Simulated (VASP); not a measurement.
# Be3NiS4 (P-43m) in VASP: further runs

Be3NiS4 is run at these levels: PBE; tasks: relaxation of cell and atoms, single point.

All numbers are computed with VASP 6.6.1; they aren't measurements. Logs are shortened: lines on timing, memory, paths and dates and some standing lists are left out, and cuts for length are marked.

**1. The cell of the first run**

The structure is cubic, space group P-43m (No. 215). Conventional cell: a = 5.309 Å, b = 5.309 Å, c = 5.309 Å, α = 90.00°, β = 90.00°, γ = 90.00°. Within 3.0 Å of Be (site symmetry -42m) lie 4 S at 2.27 Å. Ni (site symmetry -43m) has 4 S at 2.40 Å within 3.2 Å. Within 3.0 Å of S (site symmetry 3m) lie 3 Be at 2.27 Å and 1 Ni at 2.40 Å.

**2. Relaxation of cell and atoms, PBE, collinear spin, ferromagnetic start**

Input file INCAR:

```
SYSTEM = Be3NiS4
  ALGO = Normal
  EDIFF = 1E-6
  EDIFFG = -0.08
  ENCUT = 600
  GGA = PE
  IBRION = 2
  ISIF = 3
  ISMEAR = 0
  ISPIN = 2
  LASPH = .TRUE.
  LCHARG = .FALSE.
  LMAXMIX = 4
  LORBIT = 11
  LREAL = .FALSE.
  LWAVE = .FALSE.
  MAGMOM = 0 0 0 2 0 0 0 0
  NELM = 150
  NSW = 36
  PREC = Accurate
  SIGMA = 0.15
```

Input file KPOINTS:

```
k-points
0
G
  2 2 2
  0 0 0
```

Input file POSCAR:

```
Be3NiS4
1.0
    5.3085274900      0.0000000000      0.0000000000
    0.0000000000      5.3085274900      0.0000000000
    0.0000000000      0.0000000000      5.3085274900
Be Ni S
3 1 4
Direct
    0.5000000000      0.5000000000      0.0000000000
    0.5000000000      0.0000000000      0.5000000000
    0.0000000000      0.5000000000      0.5000000000
    0.0000000000      0.0000000000      0.0000000000
    0.2607210000      0.2607210000      0.2607210000
    0.2607210000      0.7392790000      0.7392790000
    0.7392790000      0.2607210000      0.7392790000
    0.7392790000      0.7392790000      0.2607210000
```

Potentials or basis: VASP PAW PBE potentials, release 64 (Be, Ni, S).

Run with:

```sh
> cat potpaw_PBE.64/Be/POTCAR potpaw_PBE.64/Ni/POTCAR potpaw_PBE.64/S/POTCAR > POTCAR
> mpirun -np 1 vasp_std > vasp.out
```

OUTCAR:

```text
SYSTEM = Be3NiS4
   EDIFF = 1E-6
   EDIFFG = -0.08
   ENCUT = 600
   GGA = PE
   IBRION = 2
   ISIF = 3
   ISMEAR = 0
   ISPIN = 2
   LASPH = .TRUE.
   LORBIT = 11
   LREAL = .FALSE.
   NELM = 150
   NSW = 36
   PREC = Accurate

 ion  position               nearest neighbor table
   1  0.500  0.500  0.000-   5 2.27   6 2.27   7 2.27   8 2.27
   2  0.500  0.000  0.500-   5 2.27   6 2.27   7 2.27   8 2.27
   3  0.000  0.500  0.500-   5 2.27   6 2.27   7 2.27   8 2.27
   4  0.000  0.000  0.000-   5 2.40   6 2.40   7 2.40   8 2.40
   5  0.261  0.261  0.261-   1 2.27   2 2.27   3 2.27   4 2.40
   6  0.261  0.739  0.739-   1 2.27   2 2.27   3 2.27   4 2.40
   7  0.739  0.261  0.739-   1 2.27   2 2.27   3 2.27   4 2.40
   8  0.739  0.739  0.261-   1 2.27   2 2.27   3 2.27   4 2.40

  LATTYP: Found a simple cubic cell.
 ALAT       =     5.3085274900

  Lattice vectors:

 A1 = (   5.3085274900,   0.0000000000,   0.0000000000)
 A2 = (   0.0000000000,   5.3085274900,   0.0000000000)
 A3 = (   0.0000000000,   0.0000000000,   5.3085274900)

Analysis of symmetry for initial positions (statically):
=====================================================================
 Subroutine PRICEL returns:
 Original cell was already a primitive cell.

 Routine SETGRP: Setting up the symmetry group for a
 simple cubic supercell.

 Subroutine GETGRP returns: Found 24 space group operations
 (whereof 24 operations were pure point group operations)
 out of a pool of 48 trial point group operations.

The static configuration has the point symmetry T_d .

Analysis of symmetry for dynamics (positions and initial velocities):
=====================================================================
 Subroutine PRICEL returns:
 Original cell was already a primitive cell.

 Routine SETGRP: Setting up the symmetry group for a
 simple cubic supercell.

 Subroutine GETGRP returns: Found 24 space group operations
 (whereof 24 operations were pure point group operations)
 out of a pool of 48 trial point group operations.

The dynamic configuration has the point symmetry T_d .

Analysis of structural, dynamic, and magnetic symmetry:
=====================================================================
 Subroutine PRICEL returns:
 Original cell was already a primitive cell.

 Routine SETGRP: Setting up the symmetry group for a
 simple cubic supercell.
[... 425 lines left out ...]
  free  energy   TOTEN  =       -38.1632047465 eV

  energy  without entropy=      -38.1223252683  energy(sigma->0) =      -38.14276501

--------------------------------------- Ionic step        2  -------------------------------------------

 number of electron      39.9999989 magnetization       1.7600020

 Free energy of the ion-electron system (eV)
  ---------------------------------------------------
  ext. energy  EPLUGINS =         0.00000000
  ---------------------------------------------------
  free energy    TOTEN  =       -39.37664652 eV

  energy without entropy =      -39.32318464  energy(sigma->0) =      -39.34991558

 E-fermi :   5.0381     XC(G=0):  -9.8504

 val. band max:        5.0293662966   @ k =   0.5000   0.0000   0.0000
 cond. band min:       5.3613954623   @ k =   0.5000   0.5000   0.0000
 fundamental gap:      0.3320291657
 Fermi energy:         5.0380532207

 spin component 1

 k-point     1 :       0.0000    0.0000    0.0000
  band No.  band energies     occupation
      1      -9.4274      1.00000
      2      -7.4993      1.00000
      3      -7.4993      1.00000
      4      -7.4993      1.00000
      5      -0.9687      1.00000
      6      -0.9687      1.00000
[... 224 lines left out ...]
     25      10.1249      0.00000
     26      10.5076      0.00000

------------------------ aborting loop because EDIFF is reached ----------------------------------------

  FORCE on cell =-STRESS in cart. coord.  units (eV):
  Direction    XX          YY          ZZ          XY          YZ          ZX
  --------------------------------------------------------------------------------------
  -------------------------------------------------------------------------------------
  Total        0.3965752      0.3965752      0.3965752      0.0000000      0.0000000      0.0000000
  in kB        5.2404413      5.2404413      5.2404413      0.0000000      0.0000000      0.0000000
  external PRESSURE =       5.2404413 kB  Pullay stress =       0.0000000 kB

 VOLUME and BASIS-vectors are now :
 -----------------------------------------------------------------------------
  energy-cutoff  :      600.00
  volume of cell :      121.25
      direct lattice vectors                 reciprocal lattice vectors
     4.949440484  0.000000000  0.000000000     0.202043040  0.000000000  0.000000000
    -0.000000000  4.949440484  0.000000000    -0.000000000  0.202043040  0.000000000
    -0.000000000 -0.000000000  4.949440484    -0.000000000 -0.000000000  0.202043040

 POSITION                                       TOTAL-FORCE (eV/Angst)
 -----------------------------------------------------------------------------------
      2.47472      2.47472      4.94944         0.000000     -0.000000      0.000000
      2.47472      4.94944      2.47472         0.000000     -0.000000     -0.000000
      0.00000      2.47472      2.47472         0.000000     -0.000000     -0.000000
      0.00000      4.94944      4.94944         0.000000     -0.000000     -0.000000
      1.28590      1.28590      1.28590        -0.033284     -0.033284     -0.033284
      1.28590      3.66354      3.66354        -0.033284      0.033284      0.033284
      3.66354      1.28590      3.66354         0.033284     -0.033284      0.033284
      3.66354      3.66354      1.28590         0.033284      0.033284     -0.033284
 -----------------------------------------------------------------------------------
    total drift:                                0.000000      0.000000      0.000000

  FREE ENERGIE OF THE ION-ELECTRON SYSTEM (eV)
  ---------------------------------------------------
  free  energy   TOTEN  =       -39.3766465181 eV

  energy  without entropy=      -39.3231846399  energy(sigma->0) =      -39.34991558

 reached required accuracy - stopping structural energy minimisation

 total charge

# of ion       s       p       d       tot
------------------------------------------
    1        0.380   0.629   0.000   1.009
    2        0.380   0.629   0.000   1.009
    3        0.380   0.629   0.000   1.009
    4        0.448   0.501   8.320   9.269
    5        1.311   2.480   0.000   3.790
    6        1.311   2.480   0.000   3.790
    7        1.311   2.480   0.000   3.790
    8        1.311   2.480   0.000   3.790
--------------------------------------------------
tot          6.829  12.307   8.320  27.457

 magnetization (x)

# of ion       s       p       d       tot
------------------------------------------
    1       -0.001   0.002   0.000   0.001
    2       -0.001   0.002   0.000   0.001
    3       -0.001   0.002   0.000   0.001
    4        0.002   0.065   1.014   1.081
    5        0.004   0.095   0.000   0.099
    6        0.004   0.095   0.000   0.099
    7        0.004   0.095   0.000   0.099
    8        0.004   0.095   0.000   0.099
--------------------------------------------------
tot          0.015   0.452   1.014   1.482
```

It took 68 s on 1 thread of AMD EPYC 9R45 (Zen 5), shared host; peak memory 0.29 GiB.

What came out:

- Free energy: -39.3766 eV
- Relaxed volume: 15.16 Å³/atom
- Relaxed cell: a = 4.949 Å, b = 4.949 Å, c = 4.949 Å, α = 90.00°, β = 90.00°, γ = 90.00°
- Space group after relaxing (to 0.05 Å): P-43m (No. 215)
- Energy gained by relaxing: 151.7 meV/atom
- Ionic steps: 2
- Pressure after relaxing: 0.5 GPa
- Largest force after relaxing: 0.058 eV/Å
- Net moment: 1.76 μB per cell
- Site moments: Be +0.00; Ni +1.08; S +0.10 μB
- Valence electrons inside the program's atomic spheres: Be 1.01; Ni 9.27; S 3.79

Forces on the atoms (eV/Å):
```
Be   0.000  0.000  0.000
Be   0.000  0.000  0.000
Be   0.000  0.000  0.000
Ni   0.000  0.000  0.000
S   -0.033 -0.033 -0.033
S   -0.033  0.033  0.033
S    0.033 -0.033  0.033
S    0.033  0.033 -0.033
```

Step by step:
```tsv
step	energy change (eV)	largest force (eV/Å)	pressure (GPa)	volume (Å³)
1	0.0000	0.1743	-12.01	149.60
2	-1.2134	0.0577	0.52	121.25
```

Final structure:
```
Be Ni S
1.0
     4.94944    0.00000    0.00000
     0.00000    4.94944    0.00000
     0.00000    0.00000    4.94944
Be Ni S
3 1 4
Direct
  0.50000 0.50000 0.00000
  0.50000 0.00000 0.50000
  0.00000 0.50000 0.50000
  0.00000 0.00000 0.00000
  0.25981 0.25981 0.25981
  0.25981 0.74019 0.74019
  0.74019 0.25981 0.74019
  0.74019 0.74019 0.25981
```

Caveat: the k points lie up to 0.63 Å⁻¹ apart in the final cell; the volume moved by over 15 % at a fixed basis, so the end points are rough; a cell with one magnetic atom can't hold antiferromagnetic order, which such compounds often take; the relaxation stopped at a loose force limit of 0.08 eV/Å, so its end isn't a converged minimum. With open d or f shells a metallic result of PBE can be an artefact of self-interaction; +U or a hybrid may open a gap.

**3. Relaxation of cell and atoms, PBE**

This run uses another cell than the first one, of 15.24 Å³/atom, 0.815 times its volume.

Input file INCAR:

```
SYSTEM = Be3NiS4
  ALGO = Normal
  EDIFF = 1E-6
  EDIFFG = -0.01
  ENCUT = 600
  GGA = PE
  IBRION = 2
  ISIF = 3
  ISMEAR = 0
  LASPH = .TRUE.
  LCHARG = .FALSE.
  LREAL = .FALSE.
  LWAVE = .FALSE.
  NELM = 100
  NSW = 60
  PREC = Accurate
  SIGMA = 0.1
```

Input file KPOINTS:

```
k-points
0
G
  6 6 6
  0 0 0
```

Input file POSCAR:

```
Be3NiS4
1.0
    4.9587019107      0.0000000000      0.0000000000
    0.0000000000      4.9587019107      0.0000000000
    0.0000000000      0.0000000000      4.9587019107
Be Ni S
3 1 4
Direct
    0.5000000000      0.5000000000      0.0000000000
    0.5000000000      0.0000000000      0.5000000000
    0.0000000000      0.5000000000      0.5000000000
    0.0000000000      0.0000000000      0.0000000000
    0.2594439924      0.2594439924      0.2594439924
    0.2594439924      0.7405560076      0.7405560076
    0.7405560076      0.2594439924      0.7405560076
    0.7405560076      0.7405560076      0.2594439924
```

Potentials or basis: VASP PAW PBE potentials, release 64 (Be, Ni, S).

Run with:

```sh
> cat potpaw_PBE.64/Be/POTCAR potpaw_PBE.64/Ni/POTCAR potpaw_PBE.64/S/POTCAR > POTCAR
> mpirun -np 1 vasp_std > vasp.out
```

It took 2.2 min on 1 thread of AMD EPYC 9R45 (Zen 5), shared host; peak memory 0.26 GiB.

Results (log left out):

- Free energy: -39.2758 eV
- Relaxed volume: 15.03 Å³/atom
- Relaxed cell: a = 4.936 Å, b = 4.936 Å, c = 4.936 Å, α = 90.00°, β = 90.00°, γ = 90.00°
- Space group after relaxing (to 0.05 Å): P-43m (No. 215)
- Energy gained by relaxing: 1.3 meV/atom
- Ionic steps: 5
- Pressure after relaxing: 0.0 GPa
- Largest force after relaxing: 0.008 eV/Å
- Band gap on the k mesh: zero (band 20 reaches 5.43 eV, above the bottom of band 21 at 4.76 eV)

Forces on the atoms (eV/Å):
```
Be   0.000  0.000  0.000
Be   0.000  0.000  0.000
Be   0.000  0.000  0.000
Ni   0.000  0.000  0.000
S   -0.005 -0.005 -0.005
S   -0.005  0.005  0.005
S    0.005 -0.005  0.005
S    0.005  0.005 -0.005
```

The path:
```tsv
step	energy change (eV)	largest force (eV/Å)	pressure (GPa)	volume (Å³)
1	0.0000	0.1724	-1.23	121.93
2	-0.0097	0.0347	0.26	119.88
3	-0.0099	0.0470	0.16	120.07
4	-0.0099	0.0500	0.14	120.10
5	-0.0102	0.0085	0.02	120.25
```

Final structure:
```cif
data_structure
_symmetry_space_group_name_H-M 'P 1'
_symmetry_Int_Tables_number 1
_cell_length_a 4.9359
_cell_length_b 4.9359
_cell_length_c 4.9359
_cell_angle_alpha 90.000
_cell_angle_beta 90.000
_cell_angle_gamma 90.000
_cell_volume 120.25
loop_
_atom_site_label
_atom_site_type_symbol
_atom_site_fract_x
_atom_site_fract_y
_atom_site_fract_z
_atom_site_occupancy
Be1 Be 0.50000 0.50000 0.00000 1
Be2 Be 0.50000 0.00000 0.50000 1
Be3 Be 0.00000 0.50000 0.50000 1
Ni1 Ni 0.00000 0.00000 0.00000 1
S1 S 0.25827 0.25827 0.25827 1
S2 S 0.25827 0.74173 0.74173 1
S3 S 0.74173 0.25827 0.74173 1
S4 S 0.74173 0.74173 0.25827 1
```

Levels at points of the mesh, in eV from the Fermi level:
```tsv
k point	band 17	band 18	band 19	band 20	band 21	band 22	band 23	band 24
(0.00, 0.00, 0.00)	-1.36	-1.36	0.31	0.31	0.31	2.88	2.88	2.88
(0.50, 0.00, 0.00)	-1.28	-1.06	-0.53	-0.36	-0.36	3.44	4.33	5.52
(0.50, 0.50, 0.00)	-1.18	-0.99	-0.70	-0.01	-0.01	4.78	4.78	5.58
(0.50, 0.50, 0.50)	-1.01	-1.01	0.28	0.28	0.28	4.38	4.38	4.38
```

Caveat: the run has no spin polarisation.

**4. Single point, PBE, collinear spin, ferromagnetic start (volume scaled by 0.97, then relaxed in part)**

Input file INCAR:

```
ALGO = Normal
EDIFF = 1E-6
ENCUT = 520
GGA = PE
ISIF = 2
ISMEAR = 0
ISPIN = 2
LASPH = T
LCHARG = F
LMAXMIX = 4
LORBIT = 11
LREAL = F
LWAVE = F
MAGMOM = 0 0 0 1.28 0 0 0 0
NBANDS = 34
NELM = 150
PREC = Accurate
SIGMA = 0.1
```

Input file KPOINTS:

```
k-points
0
Gamma
  6 6 6
```

Input file POSCAR:

```
Be3NiS4
1.0
    4.9086105878      0.0000000000      0.0000000000
    0.0000000000      4.9086105878      0.0000000000
    0.0000000000      0.0000000000      4.9086105878
Be Ni S
3 1 4
Direct
    0.5000000000      0.5000000000      0.0000000000
    0.5000000000      0.0000000000      0.5000000000
    0.0000000000      0.5000000000      0.5000000000
    0.0000000000      0.0000000000      0.0000000000
    0.2595635120      0.2595635120      0.2595635120
    0.2595635120      0.7404364880      0.7404364880
    0.7404364880      0.2595635120      0.7404364880
    0.7404364880      0.7404364880      0.2595635120
```

Run with:

```sh
> cat potpaw_PBE.64/Be/POTCAR potpaw_PBE.64/Ni/POTCAR potpaw_PBE.64/S/POTCAR > POTCAR
> mpirun -np 1 vasp_std > vasp.out
```

Wall time 1.9 min (1 thread of AMD EPYC 9R45 (Zen 5), shared host); peak memory 0.32 GiB.

It converged, with:

```yaml
Free_energy: -39.4208 eV
Pressure: 2.9 GPa
Largest_force: 0.015 eV/Å
Band_gap_on_the_k_mesh: zero (filled and empty bands overlap)
Net_moment: 1.97 μB per cell
Site_moments: Be +0.00; Ni +1.17; S +0.12 μB
Valence_electrons_inside_the_program's_atomic_spheres: Be 1.04; Ni 9.31; S 3.80
```

Forces on the atoms (eV/Å):
```
Be   0.000  0.000  0.000
Be   0.000  0.000  0.000
Be   0.000  0.000  0.000
Ni   0.000  0.000  0.000
S    0.009  0.009  0.009
S    0.009 -0.009 -0.009
S   -0.009  0.009 -0.009
S   -0.009 -0.009  0.009
```

Levels at points of the mesh, in eV from the Fermi level:
Spin up:
| k point | band 18 | band 19 | band 20 | band 21 | band 22 | band 23 | band 24 | band 25 |
| --- | --- | --- | --- | --- | --- | --- | --- | --- |
| (0.00, 0.00, 0.00) | -1.98 | -0.04 | -0.04 | -0.04 | 2.76 | 2.76 | 2.76 | 4.12 |
| (0.50, 0.00, 0.00) | -1.66 | -1.31 | -0.97 | -0.97 | 3.47 | 4.29 | 5.56 | 5.67 |
| (0.50, 0.50, 0.00) | -1.76 | -1.07 | -0.58 | -0.58 | 4.82 | 4.82 | 5.57 | 5.73 |
| (0.50, 0.50, 0.50) | -1.43 | -0.24 | -0.24 | -0.24 | 4.46 | 4.46 | 4.46 | 4.96 |
Spin down:
```
           k point  band 16  band 17  band 18  band 19  band 20  band 21  band 22  band 23
(0.00, 0.00, 0.00)    -2.19    -1.35    -1.35     0.59     0.59     0.59     3.03     3.03
(0.50, 0.00, 0.00)    -2.21    -1.26    -1.04    -0.16    -0.02    -0.02     3.52     4.44
(0.50, 0.50, 0.00)    -2.30    -1.17    -0.65    -0.61     0.34     0.34     4.89     4.89
(0.50, 0.50, 0.50)    -1.97    -0.99    -0.99     0.64     0.64     0.64     4.57     4.57
```

Caveat: the cell differs from its parent crystal (volume scaled by 0.97, then relaxed in part); a cell with one magnetic atom can't hold antiferromagnetic order, which such compounds often take.

**5. Summary**

| task | spin | cell | k mesh | cutoff (eV) | smearing | gap on the mesh (eV) | pressure (GPa) | moment (μB) | largest force (eV/Å) |
| --- | --- | --- | --- | --- | --- | --- | --- | --- | --- |
| relaxation of cell and atoms | collinear, ferromagnetic start | relaxed from a = 5.309 Å, 8 atoms | 2 × 2 × 2 | 600 | gaussian 0.15 eV | none | 0.5 | 1.76 | 0.06 |
| relaxation of cell and atoms | off | relaxed from a = 4.959 Å, 8 atoms | 6 × 6 × 6 | 600 | gaussian 0.1 eV | none | 0.0 | - | 0.01 |
| single point | collinear, ferromagnetic start | a = 4.909 Å, 8 atoms | 6 × 6 × 6 | 520 | gaussian 0.1 eV | none | 2.9 | 1.97 | 0.02 |

Alike in all rows: level PBE; potentials or basis VASP PAW PBE potentials, release 64 (Be, Ni, S).

Caveats: some runs use coarse meshes; a cell with one magnetic atom can't hold antiferromagnetic order, which such compounds often take (some runs); the volume moved by over 15 % at a fixed basis, so the end points are rough (some runs); the relaxation stopped at a loose force limit of 0.08 eV/Å, so its end isn't a converged minimum (some runs).

Absolute energies hang on the potentials; compare differences alone.
